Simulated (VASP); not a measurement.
# CmAs (P1) in VASP: single point with PBE

Aim: the single point of CmAs with PBE.

Everything below comes from runs of VASP 6.6.1. Logs are shortened: lines on timing, memory, paths and dates and some standing lists are left out, and cuts for length are marked.

## (1) The cell of the first run

The typed cell holds 2 atoms: a = 4.258 Å, b = 4.223 Å, c = 4.160 Å, α = 57.97°, β = 59.05°, γ = 58.85°.

## (2) Single point, PBE, collinear spin

Contents of INCAR:

```
SYSTEM = CmAs
ALGO = Normal
EDIFF = 1E-6
ENCUT = 520
GGA = PE
ISIF = 2
ISMEAR = 1
ISPIN = 2
LASPH = .True.
LCHARG = .True.
LELF = .True.
LMAXMIX = 6
LORBIT = 11
LREAL = .False.
LVHAR = .True.
LWAVE = .False.
MAGMOM = 7.26 -0.08
NBANDS = 22
NELM = 150
PREC = Accurate
SIGMA = 0.223
```

Contents of KPOINTS:

```
Automatic mesh
0
Gamma
  5 5 5
  0.5 0.5 0
```

Contents of POSCAR:

```
CmAs
1.0
    0.0233750000      2.9948030000      3.0271050000
    2.9871390000      0.0665680000      2.9839110000
    2.9587300000      2.9232010000      0.0949770000
Cm As
1 1
Direct
    0.4499320000      0.4814940000      0.5232860000
    0.9657070000      0.9920620000      0.0707560000
```

Potentials or basis: VASP PAW PBE potentials, release 64 (Cm, As).

Run with:

```
cat potpaw_PBE.64/Cm/POTCAR potpaw_PBE.64/As/POTCAR > POTCAR
mpirun -np 1 vasp_std > vasp.out
```

OUTCAR:

```text
SYSTEM = CmAs
   EDIFF = 1E-6
   ENCUT = 520
   GGA = PE
   ISIF = 2
   ISMEAR = 1
   ISPIN = 2
   LASPH = .True.
   LORBIT = 11
   LREAL = .False.
   NELM = 150
   PREC = Accurate

 ion  position               nearest neighbor table
   1  0.450  0.481  0.523-   2 2.74   2 2.80   2 2.88   2 3.06   2 3.12   2 3.14
   2  0.966  0.992  0.071-   1 2.74   1 2.80   1 2.88   1 3.06   1 3.12   1 3.14

  LATTYP: Found a triclinic cell.
 ALAT       =     4.1603134413
 B/A-ratio  =     1.0149945083
 C/A-ratio  =     0.9974141392
 COS(alpha) =     0.0008182715
 COS(beta)  =     0.4748257455
 COS(gamma) =     0.5302978332

  Lattice vectors:

 A1 = (   2.9587300000,   2.9232010000,   0.0949770000)
 A2 = (   2.9871390000,   0.0665680000,   2.9839110000)
 A3 = (   2.9353550000,  -0.0716020000,  -2.9321280000)

Analysis of symmetry for initial positions (statically):
=====================================================================
 Subroutine PRICEL returns:
 Original cell was already a primitive cell.

 Routine SETGRP: Setting up the symmetry group for a
 triclinic supercell.

 Subroutine GETGRP returns: Found  1 space group operations
 (whereof  1 operations were pure point group operations)
 out of a pool of  2 trial point group operations.

The static configuration has the point symmetry C_1 .

Analysis of symmetry for dynamics (positions and initial velocities):
=====================================================================
 Subroutine PRICEL returns:
 Original cell was already a primitive cell.

 Routine SETGRP: Setting up the symmetry group for a
 triclinic supercell.

 Subroutine GETGRP returns: Found  1 space group operations
 (whereof  1 operations were pure point group operations)
 out of a pool of  2 trial point group operations.

The dynamic configuration has the point symmetry C_1 .

Analysis of structural, dynamic, and magnetic symmetry:
=====================================================================
 Subroutine PRICEL returns:
 Original cell was already a primitive cell.

 Routine SETGRP: Setting up the symmetry group for a
 triclinic supercell.

 Subroutine GETGRP returns: Found  1 space group operations
 (whereof  1 operations were pure point group operations)
 out of a pool of  2 trial point group operations.

The overall configuration has the point symmetry C_1 .

 Subroutine INISYM returns: Found  1 space group operations
[... 118 lines left out ...]
  volume/ion in A,a.u.               =      25.61       172.83
  Fermi-wavevector in a.u.,A,eV,Ry     =   1.253610  2.368980 21.382078  1.571538
  Thomas-Fermi vector in A             =   2.387455
   LORBIT       =     11    0 simple, 1 ext, 2 COOP (PROOUT), +10 PAW based schemes
   GGA     = PE    functional components
   LHFCALC =     F    Hartree Fock is set to
   AEXX    =    0.0000 exact exchange contribution
   IVDW    =     0    specifies the selected vdW correction
   LEPSILON=     F    determine dielectric tensor
   LRPA    =     F    only Hartree local field effects (RPA)
 spin polarized calculation
 Methfessel and Paxton  Order N= 1 SIGMA  =   0.22
  energy-cutoff  :      520.00
  volume of cell :       51.22
 maximum number of plane-waves:      1396
   NGX = 15   NGY = 15   NGZ = 15

 number of electron      23.0000001 magnetization       6.9962931

 Free energy of the ion-electron system (eV)
  ---------------------------------------------------
  ext. energy  EPLUGINS =         0.00000000
  ---------------------------------------------------
  free energy    TOTEN  =       -24.89194689 eV

  energy without entropy =      -24.89512651  energy(sigma->0) =      -24.89300676

 E-fermi :   7.7864     XC(G=0): -10.5334

 val. band max:        7.6160608945   @ k =   0.1000   0.1000  -0.0000
 cond. band min:       7.8156098900   @ k =   0.5000   0.5000  -0.0000
 fundamental gap:      0.1995489955
 Fermi energy:         7.7863908103

 spin component 1

 k-point     1 :       0.1000    0.1000   -0.0000
  band No.  band energies     occupation
      1     -44.3244      1.00000
      2     -14.0947      1.00000
      3     -14.0770      1.00000
      4     -14.0669      1.00000
      5      -3.5269      1.00000
      6       4.3336      1.00000
[... 589 lines left out ...]
     21      15.6257      0.00000
     22      16.3341      0.00000

 [... further k-points ...]

 spin component 2

 k-point     1 :       0.1000    0.1000   -0.0000
  band No.  band energies     occupation
      1     -40.6164      1.00000
      2     -11.4027      1.00000
      3     -11.3746      1.00000
      4     -11.3578      1.00000
      5      -3.4294      1.00000
      6       5.8507      1.00000
[... 589 lines left out ...]
     21      16.4745      0.00000
     22      17.3088      0.00000

 [... further k-points ...]

------------------------ aborting loop because EDIFF is reached ----------------------------------------

  FORCE on cell =-STRESS in cart. coord.  units (eV):
  Direction    XX          YY          ZZ          XY          YZ          ZX
  --------------------------------------------------------------------------------------
  -------------------------------------------------------------------------------------
  Total        0.7878405      1.6991907      0.1150937     -0.3244755     -0.5610050     -0.2594134
  in kB       24.6424609     53.1481158      3.5999572    -10.1491041    -17.5473892     -8.1140585
  external PRESSURE =      27.1301780 kB  Pullay stress =       0.0000000 kB

 VOLUME and BASIS-vectors are now :
 -----------------------------------------------------------------------------
  energy-cutoff  :      520.00
  volume of cell :       51.22
      direct lattice vectors                 reciprocal lattice vectors
     0.023375000  2.994803000  3.027105000    -0.170162875  0.166817273  0.166625435
     2.987139000  0.066568000  2.983911000     0.167198381 -0.174807609  0.171651162
     2.958730000  2.923201000  0.094977000     0.170523418  0.175168154 -0.174615713

 POSITION                                       TOTAL-FORCE (eV/Angst)
 -----------------------------------------------------------------------------------
      2.99707      2.90918      2.84843         0.755043      1.024841      0.364483
      3.19535      3.16498      5.89024        -0.755043     -1.024841     -0.364483
 -----------------------------------------------------------------------------------
    total drift:                               -0.000073      0.000006     -0.000041

  FREE ENERGIE OF THE ION-ELECTRON SYSTEM (eV)
  ---------------------------------------------------
  free  energy   TOTEN  =       -24.8919468895 eV

  energy  without entropy=      -24.8951265071  energy(sigma->0) =      -24.89300676

 total charge

# of ion       s       p       d       f       tot
--------------------------------------------------
    1        2.161   6.263   0.767   6.990  16.181
    2        1.213   1.651   0.020   0.000   2.884
--------------------------------------------------
tot          3.374   7.914   0.788   6.990  19.065

 magnetization (x)

# of ion       s       p       d       f       tot
--------------------------------------------------
    1        0.022  -0.102   0.172   6.655   6.747
    2       -0.010  -0.082   0.010   0.000  -0.083
--------------------------------------------------
tot          0.012  -0.184   0.182   6.655   6.664
```

Run time: 6 min. Hardware: 1 thread of AMD EPYC 7R43 (Zen 3), shared host; peak memory 0.27 GiB.

What came out:

```yaml
Free_energy: -24.8919 eV
Pressure: 2.7 GPa
Largest_force: 1.324 eV/Å
Band_gap_on_the_k_mesh: 0.20 eV (least direct gap 0.40 eV)
Net_moment: 7.00 μB per cell
Site_moments: Cm +6.75; As -0.08 μB
Valence_electrons_inside_the_program's_atomic_spheres: Cm 16.18; As 2.88
```

Forces on the atoms (eV/Å):
```
Cm   0.755  1.025  0.364
As  -0.755 -1.025 -0.364
```

Caveat: the magnetic or orbital state may not be the lowest; spin-orbit coupling is left out, which moves the levels of the heavy elements; a shifted mesh leaves out Γ, where band edges can lie; forces of over 1 eV/Å act on the atoms, so gaps and moduli don't describe the material at rest.
